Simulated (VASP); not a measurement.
# MoSeS in VASP: single point with PBE

Aim: the single point of MoSeS with PBE.

Program: VASP 6.6.1. These are calculated values, not measurements. Logs are shortened: lines on timing, memory, paths and dates and some standing lists are left out, and cuts for length are marked.

## 1. The cell of the first run

The cell holds a slab with vacuum, 3 atoms: a = 3.250 Å, b = 3.250 Å, c = 30.775 Å, α = 90.00°, β = 90.00°, γ = 120.00°.

## 2. Single point, PBE, non-collinear spin, zero start, spin-orbit coupling

INCAR

```
SYSTEM = MoSeS
ALGO     = Normal         ! electronic algorithm
DIPOL    = 0.5 0.5 0.292
EDIFF    = 1E-6           ! SCF threshold, eV
ENCUT    = 400            ! plane-wave cutoff, eV
GGA      = PE             ! functional
GGA_COMPAT= .FALSE.      
IDIPOL   = 3            
ISIF     = 2              ! what is computed and relaxed
ISMEAR   = 0              ! smearing method
LASPH    = .TRUE.         ! aspherical terms in the spheres
LCHARG   = .FALSE.        ! write CHGCAR
LDIPOL   = .TRUE.       
LMAXMIX  = 4              ! l up to which the mixer works
LORBIT   = 11             ! projections on sites
LORBMOM  = .TRUE.       
LREAL    = .FALSE.        ! projectors in reciprocal space
LSORBIT  = .TRUE.         ! spin-orbit coupling
LWAVE    = .FALSE.        ! write WAVECAR
MAGMOM   = 0 0 0 0 0 0 0 0 0 ! initial moments
NBANDS   = 39             ! bands
NELM     = 200            ! most SCF steps
NELMDL   = -8           
PREC     = Accurate       ! precision mode
SIGMA    = 0.01           ! smearing width, eV
```

KPOINTS

```
k-points
0
G
  6 6 1
  0 0 0
```

POSCAR

```
MoSeS
1.0
    3.2501245952      0.0000000000      0.0000000000
   -1.6250622976      2.8146904649      0.0000000000
    0.0000000000      0.0000000000     30.7751202832
Mo S Se
1 1 1
Direct
    0.3333333333      0.6666666667      0.2942617360
    0.6666666667      0.3333333333      0.3436289155
    0.6666666667      0.3333333333      0.2394414190
```

Potentials or basis: VASP PAW PBE potentials, release 64 (Mo_sv, S, Se).

Launch:

```sh
> cat potpaw_PBE.64/Mo_sv/POTCAR potpaw_PBE.64/S/POTCAR potpaw_PBE.64/Se/POTCAR > POTCAR
> mpirun -np 1 vasp_ncl > vasp.out
```

OUTCAR:

```text
SYSTEM = MoSeS
   EDIFF = 1E-6
   ENCUT = 400
   GGA = PE
   ISIF = 2
   ISMEAR = 0
   LASPH = .TRUE.
   LORBIT = 11
   LREAL = .FALSE.
   LSORBIT = .TRUE.
   NELM = 200
   NELMDL = -8
   PREC = Accurate

 ion  position               nearest neighbor table
   1  0.333  0.667  0.294-   2 2.41   2 2.41   2 2.41   3 2.52   3 2.52   3 2.52
   2  0.667  0.333  0.344-   1 2.41   1 2.41   1 2.41
   3  0.667  0.333  0.239-   1 2.52   1 2.52   1 2.52

  LATTYP: Found a hexagonal cell.
 ALAT       =     3.2501245952
 C/A-ratio  =     9.4689047702

  Lattice vectors:

 A1 = (   3.2501245952,   0.0000000000,   0.0000000000)
 A2 = (  -1.6250622976,   2.8146904649,   0.0000000000)
 A3 = (   0.0000000000,   0.0000000000,  30.7751202832)

Analysis of symmetry for initial positions (statically):
=====================================================================
 Subroutine PRICEL returns:
 Original cell was already a primitive cell.

 Routine SETGRP: Setting up the symmetry group for a
 hexagonal supercell.

 Subroutine GETGRP returns: Found  6 space group operations
 (whereof  6 operations were pure point group operations)
 out of a pool of 24 trial point group operations.

The static configuration has the point symmetry C_3v.

Analysis of symmetry for dynamics (positions and initial velocities):
=====================================================================
 Subroutine PRICEL returns:
 Original cell was already a primitive cell.

 Routine SETGRP: Setting up the symmetry group for a
 hexagonal supercell.

 Subroutine GETGRP returns: Found  6 space group operations
 (whereof  6 operations were pure point group operations)
 out of a pool of 24 trial point group operations.

The dynamic configuration has the point symmetry C_3v.

Analysis of structural, dynamic, and magnetic symmetry:
=====================================================================
 Subroutine PRICEL returns:
 Original cell was already a primitive cell.

 Routine SETGRP: Setting up the symmetry group for a
 hexagonal supercell.

 Subroutine GETGRP returns: Found  6 space group operations
 (whereof  6 operations were pure point group operations)
 out of a pool of 24 trial point group operations.

The overall configuration has the point symmetry C_3v.

 Subroutine INISYM returns: Found  6 space group operations
[... 579 lines left out ...]
     -0.00000      1.87646      9.05594         0.000000      0.000000      0.149727
      1.62506      0.93823     10.57522        -0.000000      0.000000      0.177747
      1.62506      0.93823      7.36884        -0.000000     -0.000000     -0.327474
 -----------------------------------------------------------------------------------
    total drift:                                0.000000     -0.000000     -0.000075

  FREE ENERGIE OF THE ION-ELECTRON SYSTEM (eV)
  ---------------------------------------------------
  free  energy   TOTEN  =       -21.0041264248 eV

  energy  without entropy=      -21.0041264248  energy(sigma->0) =      -21.00412642

 vacuum level on the upper side and lower side of the slab         2.801         2.080

 orbital moment (x)

 # of ion     p       d       tot
 ----------------------------------------
  1         0.000   0.000   0.000
  2         0.000   0.000   0.000
  3         0.000   0.000   0.000
 ----------------------------------------
            0.000   0.000   0.000

 orbital moment (y)

 # of ion     p       d       tot
 ----------------------------------------
  1        -0.000   0.000   0.000
  2        -0.000   0.000  -0.000
  3         0.000   0.000   0.000
 ----------------------------------------
           -0.000   0.000   0.000

 orbital moment (z)

 # of ion     p       d       tot
 ----------------------------------------
  1         0.000   0.000   0.000
  2         0.000   0.000   0.000
  3         0.000  -0.000  -0.000
 ----------------------------------------
            0.000  -0.000  -0.000

 Spin-Orbit-Coupling matrix elements

 Ion:    1  E_soc:     -0.1943377
 l=   1
     0.0000000    -0.0295783    -0.0295955
    -0.0295783     0.0000000    -0.0295783
    -0.0295955    -0.0295783     0.0000000
 l=   2
     0.0000000    -0.0004983     0.0000000    -0.0004983    -0.0025191
    -0.0004983     0.0000000    -0.0017263    -0.0004518    -0.0004983
     0.0000000    -0.0017263     0.0000000    -0.0017263     0.0000000
    -0.0004983    -0.0004518    -0.0017263     0.0000000    -0.0004983
    -0.0025191    -0.0004983     0.0000000    -0.0004983     0.0000000
 l=   3
     0.0000000     0.0000000     0.0000000     0.0000000     0.0000000     0.0000000     0.0000000
     0.0000000     0.0000000     0.0000000     0.0000000     0.0000000     0.0000000     0.0000000
     0.0000000     0.0000000     0.0000000     0.0000000     0.0000000     0.0000000     0.0000000
     0.0000000     0.0000000     0.0000000     0.0000000     0.0000000     0.0000000     0.0000000
[... 29 lines left out ...]
 l=   2
     0.0000000     0.0000007     0.0000000     0.0000007    -0.0000059
     0.0000007     0.0000000    -0.0000008     0.0000078     0.0000007
     0.0000000    -0.0000008     0.0000000    -0.0000008     0.0000000
     0.0000007     0.0000078    -0.0000008     0.0000000     0.0000007
    -0.0000059     0.0000007     0.0000000     0.0000007     0.0000000
 l=   3
     0.0000000     0.0000000     0.0000000     0.0000000     0.0000000     0.0000000     0.0000000
     0.0000000     0.0000000     0.0000000     0.0000000     0.0000000     0.0000000     0.0000000
     0.0000000     0.0000000     0.0000000     0.0000000     0.0000000     0.0000000     0.0000000
     0.0000000     0.0000000     0.0000000     0.0000000     0.0000000     0.0000000     0.0000000
     0.0000000     0.0000000     0.0000000     0.0000000     0.0000000     0.0000000     0.0000000
     0.0000000     0.0000000     0.0000000     0.0000000     0.0000000     0.0000000     0.0000000
     0.0000000     0.0000000     0.0000000     0.0000000     0.0000000     0.0000000     0.0000000

 total charge

# of ion       s       p       d       tot
------------------------------------------
    1        2.281   6.203   3.938  12.422
    2        1.360   2.335   0.000   3.696
    3        1.479   2.338   0.064   3.881
--------------------------------------------------
tot          5.121  10.876   4.002  19.999

 magnetization (x)

# of ion       s       p       d       tot
------------------------------------------
    1        0.000   0.000  -0.000  -0.000
    2        0.000   0.000   0.000   0.000
    3        0.000   0.000   0.000   0.000
--------------------------------------------------
tot          0.000   0.000  -0.000  -0.000

 magnetization (y)

# of ion       s       p       d       tot
------------------------------------------
    1        0.000   0.000   0.000   0.000
    2        0.000   0.000   0.000   0.000
    3        0.000   0.000   0.000   0.000
--------------------------------------------------
tot          0.000   0.000   0.000   0.000

 magnetization (z)

# of ion       s       p       d       tot
------------------------------------------
    1       -0.000  -0.000   0.000  -0.000
    2       -0.000   0.000   0.000  -0.000
    3       -0.000   0.000  -0.000   0.000
--------------------------------------------------
tot         -0.000   0.000  -0.000   0.000
```

stdout:

```text
POSCAR found type information on POSCAR MoS Se
 POSCAR found :  3 types and       3 ions
 scaLAPACK will be used
 LDA part: xc-table for (Slater+PW92), standard interpolation
 POSCAR, INCAR and KPOINTS ok, starting setup
 FFT: planning ... GRIDC
 FFT: planning ... GRID_SOFT
 FFT: planning ... GRID
 WAVECAR not read
 entering main loop
```

Wall time 14 min (1 thread of Intel Xeon 8259CL, shared host); peak memory 0.85 GiB.

Results:

```
Free energy                                           : -21.0041 eV
Largest force                                         : 0.327 eV/Å
Net moment                                            : 0.00 μB per cell
Valence electrons inside the program's atomic spheres : Mo 12.42; S 3.70; Se 3.88
```

Forces in eV/Å, atoms in the order of the input:
```
Mo   0.000  0.000  0.150
S    0.000  0.000  0.178
Se   0.000  0.000 -0.327
```

Moments on the atoms (μB; x, y, z):
```
Mo  0.00 0.00 0.00
S   0.00 0.00 0.00
Se  0.00 0.00 0.00
```

Caveat: the k points lie up to 0.37 Å⁻¹ apart.
